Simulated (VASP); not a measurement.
Set up this calculation in VASP 6.6.1, as the native input.

```yaml
Task: single point
Functional: PBE
Potentials_or_basis: VASP PAW PBE potentials, release 64 (Al, Co_sv)
Cutoff: 690 eV
k_mesh: 12 × 12 × 18
Occupations: gaussian, width 0.1 eV
Spin: no spin polarisation
Dipole_correction: no
Further_INCAR_settings: ALGO = Normal; EDIFF = 1e-06; NBANDS = 26
```

The structure of AlCo2 lies in POSCAR:

```
AlCo2
1.0
    3.9475736521      0.0000000000      0.0000000000
   -1.9737868260      3.4186990660      0.0000000000
    0.0000000000      0.0000000000      2.5861557133
Al Co
1 2
Direct
    0.0000000000      0.0000000000      0.0000000000
    0.3333333333      0.6666666667      0.5000000000
    0.6666666667      0.3333333333      0.5000000000
```

The cell was generated, and may not be a known phase.

One way to write it, as run:

INCAR

```
PREC = Accurate ; ENCUT = 690
EDIFF = 1E-6 ; ISMEAR = 0
SIGMA = 0.1 ; LREAL = F
LASPH = T ; NELM = 120
ALGO = Normal ; ISIF = 2
LWAVE = F ; LCHARG = T
GGA = PE ; LELF = T
LVHAR = T ; NBANDS = 26
GGA_COMPAT = F
```

KPOINTS

```
regular mesh
0
Gamma
  12 12 18
```

Potentials or basis: VASP PAW PBE potentials, release 64 (Al, Co_sv).

Command:

```sh
$ cat potpaw_PBE.64/Al/POTCAR potpaw_PBE.64/Co_sv/POTCAR > POTCAR
$ mpirun -np 1 vasp_std > vasp.out
```

Results of the run:

```
Pressure               : -0.8 GPa
Band gap on the k mesh : zero (an odd number of electrons rules out a gap without spin polarisation)
```

Caveat: the run has no spin polarisation.

It took 2.5 min on 1 thread of Intel(R) Xeon(R) 6975P-C (Granite Rapids), on a shared host, peak memory 0.34 GiB.
